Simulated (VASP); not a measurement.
**Ti: single point with LDA**

The system is Ti.

```
CELL_PARAMETERS angstrom
2.95000 0.00000 0.00000
-1.47500 2.55477 0.00000
0.00000 0.00000 4.68600
ATOMIC_POSITIONS crystal
Ti 0.33333 0.66667 0.25000
Ti 0.66667 0.33333 0.75000
```

```yaml
Program: VASP 6.6.1
Task: single point
Functional: LDA
Potentials_or_basis: VASP PAW LDA potentials, release 64 (Ti_sv)
Cutoff: 500 eV
k_mesh: 9 × 9 × 4
Occupations: gaussian, width 0.1 eV
Spin: no spin polarisation
```

The pressure is -10.1 GPa and the band gap on the k mesh is zero (bands 12 and 13 overlap by 0.93 eV).

Stress tensor (GPa, compression positive):
```
 -9.65   0.00   0.00
  0.00  -9.65   0.00
  0.00   0.00 -11.03
```

Levels at points of the mesh, in eV from the Fermi level:
```tsv
k point	band 8	band 9	band 10	band 11	band 12	band 13	band 14	band 15	band 16	band 17
(0.00, 0.00, 0.00)	-32.39	-6.06	-2.61	0.77	0.77	0.84	0.87	1.25	1.25	1.59
(0.00, 0.00, 0.50)	-32.44	-4.23	-4.23	0.11	0.11	0.68	0.68	0.68	0.68	2.74
```

It took 32 s on 1 thread of Intel Xeon 8481C (shared host), peak memory 0.15 GiB.

Caveat: the cell stands under tension.
